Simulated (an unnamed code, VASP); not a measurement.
**Two plane-wave programs on Mg2CdN2**

```
Mg Cd N
1.0
     3.41077    0.00000    0.00000
    -1.70538    2.95381    0.00000
     0.00000    0.00000    5.50512
Mg Cd N
2 1 2
Direct
  0.66667 0.33333 0.15344
  0.33333 0.66667 0.84656
  0.00000 0.00000 0.50000
  0.66667 0.33333 0.77223
  0.33333 0.66667 0.22777
```

Change from the starting cell: strain -0.040 along x and y, -0.080 along z, atoms carried along.

Alike in both runs: task single point; functional LDA; k mesh 12 × 12 × 6; occupations gaussian, width 0.03 eV; no spin polarisation.

|  | VASP | unnamed code |
| --- | --- | --- |
| version | VASP 6.6.1 | unnamed code |
| potentials or method | VASP PAW LDA potentials, release 64 (Mg, Cd, N) | scalar-relativistic, plane waves, PAW |
| plane-wave cutoff (eV) | 520 | 420 |
| valence electrons in the cell | 26 | 50 |

VASP gave:

| Quantity | Value |
| --- | --- |
| gap on the k mesh at the Fermi level (eV) | 1.20 |
| least direct gap on the mesh (eV) | 1.71 |
| pressure (GPa) | 13.6 |
| traceless stress, the component that is largest in VASP (GPa) | 1.21 |
| rms of the force components (eV/Å) | 0.186 |

Which values does the unnamed code return?

gap on the k mesh at the Fermi level (eV): 1.19; least direct gap on the mesh (eV): 1.70; pressure (GPa): 13.8; traceless stress, the component that is largest in VASP (GPa): 1.47; rms of the force components (eV/Å): 0.211.

LDA's correlation is that of Perdew and Zunger in VASP and of Perdew and Wang (1992) in the unnamed code. Atom by atom the forces differ by 0.027 eV/Å (rms over components). VASP's potentials hold 26 valence electrons a cell and the unnamed code's 50, so a difference there can come from the potentials and not from the codes.
